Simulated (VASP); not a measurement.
# TiO2 (I4_1/amd) in VASP: a series of runs, part 2 of 2

VASP 6.6.1. Earlier steps stand in the parts before.

## Step 4: Relaxation of shape and atoms at fixed volume, PBE (12.01 Å³/atom)

This run uses another cell than the first one, of 12.01 Å³/atom.

Input file INCAR:

```
SYSTEM = TiO2
PREC = Accurate
ENCUT = 600
EDIFF = 1E-7
ISMEAR = 0
SIGMA = 0.02
LREAL = .FALSE.
LASPH = .TRUE.
NELM = 60
ALGO = Normal
ISIF = 4
LWAVE = .FALSE.
LCHARG = .FALSE.
GGA = PE
IBRION = 2
NSW = 50
EDIFFG = -0.01
```

Input file KPOINTS:

```
Automatic mesh
0
G
  10 10 10
  0 0 0
```

Input file POSCAR:

```
TiO2
1.0
   -1.9184174950      1.9184174950      4.8965150897
    1.9184174950     -1.9184174950      4.8965150897
    1.9184174950      1.9184174950     -4.8965150897
Ti O
2 4
Direct
    0.0000000000      0.0000000000      0.0000000000
    0.7500000000      0.2500000000      0.5000000000
    0.2064947467      0.2064947467      0.0000000000
    0.9564947467      0.4564947467      0.5000000000
    0.5435052533      0.0435052533      0.5000000000
    0.7935052533      0.7935052533      0.0000000000
```

Potentials or basis: VASP PAW PBE potentials, release 64 (Ti_sv, O).

On the command line:

```sh
$ cat potpaw_PBE.64/Ti_sv/POTCAR potpaw_PBE.64/O/POTCAR > POTCAR
$ mpirun -np 1 vasp_std > vasp.out
```

OUTCAR:

```text
SYSTEM = TiO2
   PREC = Accurate
   ENCUT = 600
   EDIFF = 1E-7
   ISMEAR = 0
   LREAL = .FALSE.
   LASPH = .TRUE.
   NELM = 60
   ISIF = 4
   GGA = PE
   IBRION = 2
   NSW = 50
   EDIFFG = -0.01

 ion  position               nearest neighbor table
   1  0.000  0.000  0.000-   5 1.97   4 1.97   5 1.97   4 1.97   3 2.02   6 2.02
   2  0.750  0.250  0.500-   6 1.97   3 1.97   6 1.97   3 1.97   4 2.02   5 2.02
   3  0.206  0.206  0.000-   2 1.97   2 1.97   1 2.02
   4  0.956  0.456  0.500-   1 1.97   1 1.97   2 2.02
   5  0.544  0.044  0.500-   1 1.97   1 1.97   2 2.02
   6  0.794  0.794  0.000-   2 1.97   2 1.97   1 2.02

  LATTYP: Found a body centered tetragonal cell.
 ALAT       =     3.8368349900
 C/A-ratio  =     2.5523719954

  Lattice vectors:

 A1 = (  -1.9184174950,   1.9184174950,   4.8965150897)
 A2 = (   1.9184174950,  -1.9184174950,   4.8965150897)
 A3 = (   1.9184174950,   1.9184174950,  -4.8965150897)

Analysis of symmetry for initial positions (statically):
=====================================================================
 Subroutine PRICEL returns:
 Original cell was already a primitive cell.

 Routine SETGRP: Setting up the symmetry group for a
 body centered tetragonal supercell.

 Subroutine GETGRP returns: Found 16 space group operations
 (whereof  8 operations were pure point group operations)
 out of a pool of 16 trial point group operations.

The static configuration has the point symmetry D_2d.
 The point group associated with its full space group is D_4h.

Analysis of symmetry for dynamics (positions and initial velocities):
=====================================================================
 Subroutine PRICEL returns:
 Original cell was already a primitive cell.

 Routine SETGRP: Setting up the symmetry group for a
 body centered tetragonal supercell.

 Subroutine GETGRP returns: Found 16 space group operations
 (whereof  8 operations were pure point group operations)
 out of a pool of 16 trial point group operations.

The dynamic configuration has the point symmetry D_2d.
 The point group associated with its full space group is D_4h.

 Subroutine INISYM returns: Found 16 space group operations
 (whereof  8 operations are pure point group operations),
 and found     1 'primitive' translations

----------------------------------------------------------------------------------------

                                     Primitive cell

  volume of cell :      72.0831

  direct lattice vectors                    reciprocal lattice vectors
    -1.918417495  1.918417495  4.896515090     0.000000000  0.260631485  0.102113440
     1.918417495 -1.918417495  4.896515090     0.260631485  0.000000000  0.102113440
     1.918417495  1.918417495 -4.896515090     0.260631485  0.260631485  0.000000000

  length of vectors
     5.597902410  5.597902410  5.597902410     0.279921284  0.279921284  0.368588580

  position of ions in fractional coordinates (direct lattice)
     0.000000000  0.000000000  0.000000000
     0.750000000  0.250000000  0.500000000
     0.206494747  0.206494747  0.000000000
     0.956494747  0.456494747  0.500000000
     0.543505253  0.043505253  0.500000000
     0.793505253  0.793505253  0.000000000

  ion indices of the primitive-cell ions
   primitive index   ion index
                 1           1
                 2           2
                 3           3
[... 58 lines left out ...]
   number of dos      NEDOS =    301   number of ions     NIONS =      6
   total plane-waves  NPLWV = 110592
   dimension x,y,z NGX =    48 NGY =   48 NGZ =   48
   dimension x,y,z NGXF=    96 NGYF=   96 NGZF=   96
   ions per type =               2   4
   NGX,Y,Z   is equivalent  to a cutoff of  14.25, 14.25, 14.25 a.u.
   NGXF,Y,Z  is equivalent  to a cutoff of  28.51, 28.51, 28.51 a.u.
 SYSTEM =  TiO2
   PREC   = accura    normal or accurate (medium, high low for compatibility)
   ISTART =      0    job   : 0-new  1-cont  2-samecut
   ICHARG =      2    charge: 1-file 2-atom 10-const
   ISPIN  =      1    spin polarized calculation?
   LNONCOLLINEAR =      F non collinear calculations
   LSORBIT =      F    spin-orbit coupling
   LASPH  =      T    aspherical Exc in radial PAW
   ENCUT  =  600.0 eV  44.10 Ry    6.64 a.u.  11.18 11.18 11.18*2*pi/ulx,y,z
   NELM   =     60;   NELMIN=  2; NELMDL= -5     # of ELM steps
   EDIFF  = 0.1E-06   stopping-criterion for ELM
   LREAL  =      F    real-space projection
   EDIFFG = -.1E-01   stopping-criterion for IOM
   NSW    =     50    number of steps for IOM
   IBRION =      2    ionic relax: 0-MD 1-quasi-New 2-CG
   NFREE  =      1    steps in history (QN), initial steepest desc. (CG)
   ISIF   =      4    stress and relaxation
   ISYM   =      2    0-nonsym 1-usesym 2-fastsym
   POTIM  = 0.5000    time-step for ionic-motion
   TEBEG  =    0.0;   TEEND  =   0.0 temperature during run
   PSTRESS=    0.0 pullay stress
   NELECT =      48.0000    total number of electrons
   NUPDOWN=      -1.0000    fix difference up-down
   EMIN   =  10.00;   EMAX   =-10.00  energy-range for DOS
   EFERMI =   0.00;   METHOD = LEGACY
   ISMEAR =     0;   SIGMA  =   0.02  broadening in eV -4-tet -1-fermi 0-gaus
   EFERMI_NEDOS =   21; number of points for ismear=-14 and -15
   IALGO  =     38    algorithm
   IMIX   =      4    mixing-type and parameters
     AMIX     =   0.40;   BMIX     =  1.00
     AMIX_MAG =   1.60;   BMIX_MAG =  1.00
  volume/ion in A,a.u.               =      12.01        81.07
  Fermi-wavevector in a.u.,A,eV,Ry     =   1.429588  2.701529 27.806511  2.043721
  Thomas-Fermi vector in A             =   2.549525
   LORBIT       =      0    0 simple, 1 ext, 2 COOP (PROOUT), +10 PAW based schemes
   GGA     = PE    functional components
   LHFCALC =     F    Hartree Fock is set to
   AEXX    =    0.0000 exact exchange contribution
   IVDW    =     0    specifies the selected vdW correction
   LEPSILON=     F    determine dielectric tensor
   LRPA    =     F    only Hartree local field effects (RPA)
 conjugate gradient relaxation of ions
 non-spin polarized calculation
 Gauss-broadening in eV      SIGMA  =   0.02
  energy-cutoff  :      600.00
  volume of cell :       72.08
 maximum number of plane-waves:      2428
 NGX is ok and might be reduce to    48

--------------------------------------- Ionic step        1  -------------------------------------------

 number of electron      48.0000000 magnetization

 Free energy of the ion-electron system (eV)
  ---------------------------------------------------
  ext. energy  EPLUGINS =         0.00000000
  ---------------------------------------------------
  free energy    TOTEN  =       -53.84603251 eV

  energy without entropy =      -53.84603251  energy(sigma->0) =      -53.84603251

------------------------ aborting loop because EDIFF is reached ----------------------------------------

  FORCE on cell =-STRESS in cart. coord.  units (eV):
  Direction    XX          YY          ZZ          XY          YZ          ZX
  --------------------------------------------------------------------------------------
  -------------------------------------------------------------------------------------
  Total       -2.3503150     -2.3503150     -2.4301453      0.0000000      0.0000000      0.0000000
  in kB      -52.2400181    -52.2400181    -54.0143899      0.0000000      0.0000000      0.0000000
  external PRESSURE =     -52.8314754 kB  Pullay stress =       0.0000000 kB
[... 147 lines left out ...]
--------------------------------------- Ionic step        5  -------------------------------------------

 number of electron      48.0000001 magnetization

 Free energy of the ion-electron system (eV)
  ---------------------------------------------------
  ext. energy  EPLUGINS =         0.00000000
  ---------------------------------------------------
  free energy    TOTEN  =       -53.85070698 eV

  energy without entropy =      -53.85070698  energy(sigma->0) =      -53.85070698

 E-fermi :   3.0244     XC(G=0): -10.4350

 val. band max:        2.8600063220   @ k =  -0.4000   0.4000   0.0000
 cond. band min:       4.9797845802   @ k =   0.0000   0.0000   0.0000
 fundamental gap:      2.1197782582
 Fermi energy:         3.0243967610

 k-point     1 :       0.0000    0.0000    0.0000
  band No.  band energies     occupation
      1     -53.6560      2.00000
      2     -53.6133      2.00000
      3     -30.0499      2.00000
      4     -29.8514      2.00000
      5     -29.8514      2.00000
      6     -29.7991      2.00000
[... 733 lines left out ...]
     27       6.1595      0.00000
     28       6.3455      0.00000

 [... further k-points ...]

------------------------ aborting loop because EDIFF is reached ----------------------------------------

  FORCE on cell =-STRESS in cart. coord.  units (eV):
  Direction    XX          YY          ZZ          XY          YZ          ZX
  --------------------------------------------------------------------------------------
  -------------------------------------------------------------------------------------
  Total       -1.9961569     -1.9961569     -2.0346342      0.0000000     -0.0000000      0.0000000
  in kB      -44.3682098    -44.3682098    -45.2234381      0.0000000     -0.0000000      0.0000000
  external PRESSURE =     -44.6532859 kB  Pullay stress =       0.0000000 kB
[... 21 lines left out ...]
  FREE ENERGIE OF THE ION-ELECTRON SYSTEM (eV)
  ---------------------------------------------------
  free  energy   TOTEN  =       -53.8507069786 eV

  energy  without entropy=      -53.8507069786  energy(sigma->0) =      -53.85070698

 reached required accuracy - stopping structural energy minimisation
```

Run time: 22 min. Hardware: 1 thread of Intel Xeon Platinum 8488C (Sapphire Rapids), shared host; peak memory 0.47 GiB.

Results:

```yaml
Free_energy: -53.8507 eV
Energy_gained_by_relaxing: 0.8 meV/atom
Ionic_steps: 5
Pressure_after_relaxing: -4.5 GPa
Largest_force_after_relaxing: 0.009 eV/Å
Band_gap_on_the_k_mesh: 2.12 eV (least direct gap 2.37 eV)
```

Forces in eV/Å, atoms in the order of the input:
```
Ti   0.000  0.000  0.000
Ti   0.000  0.000  0.000
O    0.000  0.000  0.009
O    0.000  0.000  0.009
O    0.000  0.000 -0.009
O    0.000  0.000 -0.009
```

Stress tensor (GPa, compression positive):
```
-4.44  0.00  0.00
 0.00 -4.44  0.00
 0.00  0.00 -4.52
```

Step by step:
```
step  energy change (eV)  largest force (eV/Å)  pressure (GPa)  volume (Å³)
   1              0.0000                0.1333           -5.28        72.08
   2             -0.0022                0.0418           -4.98        72.08
   3             -0.0023                0.0066           -4.87        72.08
   4             -0.0036                0.0024           -4.76        72.08
   5             -0.0047                0.0095           -4.47        72.08
```

Final structure:
```xyz
6
Lattice="-1.9093 1.9093 4.9435 1.9093 -1.9093 4.9435 1.9093 1.9093 -4.9435" Properties=species:S:1:pos:R:3 pbc="T T T"
Ti    0.0000    0.0000    0.0000
Ti    0.0000    1.9093    2.4718
O     0.0000    0.0000    2.0205
O     0.0000    1.9093    4.4923
O     0.0000    1.9093    0.4512
O     0.0000    0.0000    7.8666
```

Levels at points of the mesh, in eV from the valence-band top:
```tsv
k point	band 20	band 21	band 22	band 23	band 24	band 25	band 26	band 27	band 28
(0.00, 0.00, 0.00)	-0.80	-0.80	-0.78	-0.35	-0.35	2.12	2.72	3.96	3.96
(0.50, 0.00, 0.00)	-1.83	-1.78	-0.83	-0.78	-0.62	3.14	3.37	3.39	3.48
(0.50, 0.50, 0.00)	-2.45	-1.85	-1.85	-0.06	-0.06	3.09	3.09	3.55	3.55
(0.50, 0.50, 0.50)	-1.30	-1.18	-1.18	-0.06	-0.06	2.41	2.41	3.64	3.64
```

## Step 5: Relaxation of shape and atoms at fixed volume, PBE (12.36 Å³/atom)

This run uses another cell than the first one, of 12.36 Å³/atom.

Input file INCAR:

```
SYSTEM = TiO2
ALGO = Normal
EDIFF = 1E-6
EDIFFG = -0.01
ENCUT = 600
GGA = PE
IBRION = 2
ISIF = 4
ISMEAR = 0
LASPH = .TRUE.
LCHARG = .FALSE.
LREAL = .FALSE.
LWAVE = .FALSE.
NELM = 80
NSW = 50
PREC = Accurate
SIGMA = 0.02
```

Input file KPOINTS:

```
k-points
0
G
  10 10 10
  0 0 0
```

Input file POSCAR:

```
TiO2
1.0
   -1.9285498357      1.9285498357      4.9863212897
    1.9285498357     -1.9285498357      4.9863212897
    1.9285498357      1.9285498357     -4.9863212897
Ti O
2 4
Direct
    0.0000000000      0.0000000000      0.0000000000
    0.7500000000      0.2500000000      0.5000000000
    0.2044250410      0.2044250410      0.0000000000
    0.9544250410      0.4544250410      0.5000000000
    0.5455749590      0.0455749590      0.5000000000
    0.7955749590      0.7955749590      0.0000000000
```

On the command line:

```sh
$ cat potpaw_PBE.64/Ti_sv/POTCAR potpaw_PBE.64/O/POTCAR > POTCAR
$ mpirun -np 1 vasp_std > vasp.out
```

It took 20 min on 1 thread of Intel Xeon Platinum 8488C (Sapphire Rapids), shared host; peak memory 0.46 GiB.

The run converged. Its results:

```
Free energy               : -53.7671 eV
Energy gained by relaxing : 0.6 meV/atom
Ionic steps               : 5
Pressure after relaxing   : -8.9 GPa
Band gap on the k mesh    : 2.10 eV (least direct gap 2.31 eV)
```

Forces on the atoms (eV/Å):
```
Ti   0.000  0.000  0.000
Ti   0.000  0.000  0.000
O    0.000  0.000  0.002
O    0.000  0.000  0.002
O    0.000  0.000 -0.002
O    0.000  0.000 -0.002
```

Step by step:
| step | energy change (eV) | largest force (eV/Å) | pressure (GPa) | volume (Å³) |
| --- | --- | --- | --- | --- |
| 1 | 0.0000 | 0.1221 | -9.42 | 74.18 |
| 2 | -0.0019 | 0.0395 | -9.20 | 74.18 |
| 3 | -0.0020 | 0.0107 | -9.12 | 74.18 |
| 4 | -0.0027 | 0.0078 | -9.05 | 74.18 |
| 5 | -0.0035 | 0.0022 | -8.90 | 74.18 |

Final structure:
```
Ti O
1.0
    -1.92247    1.92247    5.01790
     1.92247   -1.92247    5.01790
     1.92247    1.92247   -5.01790
Ti O
2 4
Direct
  0.00000 0.00000 0.00000
  0.75000 0.25000 0.50000
  0.20283 0.20283 0.00000
  0.95283 0.45283 0.50000
  0.54717 0.04717 0.50000
  0.79717 0.79717 0.00000
```

Levels at points of the mesh, in eV from the valence-band top:
```
           k point  band 22  band 23  band 24  band 25  band 26  band 27
(0.00, 0.00, 0.00)    -0.77    -0.29    -0.29     2.10     2.65     3.90
(0.50, 0.00, 0.00)    -0.81    -0.71    -0.61     3.07     3.26     3.27
(0.50, 0.50, 0.00)    -1.75    -0.07    -0.07     2.98     2.98     3.43
(0.50, 0.50, 0.50)    -1.14    -0.03    -0.03     2.37     2.37     3.56
```

## Step 6: Overview

| cell | gap on the mesh (eV) | pressure (GPa) | largest force (eV/Å) |
| --- | --- | --- | --- |
| relaxed from a = 5.393 Å, angles 139.4, 139.4, 58.8°, 6 atoms, atomic positions A | 2.03 | 11.8 | - |
| relaxed from a = 5.487 Å, angles 139.9, 139.9, 58.0°, 6 atoms, atomic positions B | 2.09 | 6.0 | 0.01 |
| relaxed from a = 5.598 Å, angles 139.9, 139.9, 58.0°, 6 atoms, atomic positions B | 2.12 | -4.5 | 0.01 |
| relaxed from a = 5.683 Å, angles 140.3, 140.3, 57.4°, 6 atoms, atomic positions C | 2.10 | -8.9 | - |

Alike in all rows: task relaxation of shape and atoms at fixed volume; level PBE; potentials or basis VASP PAW PBE potentials, release 64 (Ti_sv, O); no spin polarisation; k mesh 10 × 10 × 10; cutoff (eV) 600; smearing gaussian 0.02 eV.

Total energies depend on the potentials used, so only differences within one code and one set of settings carry meaning.
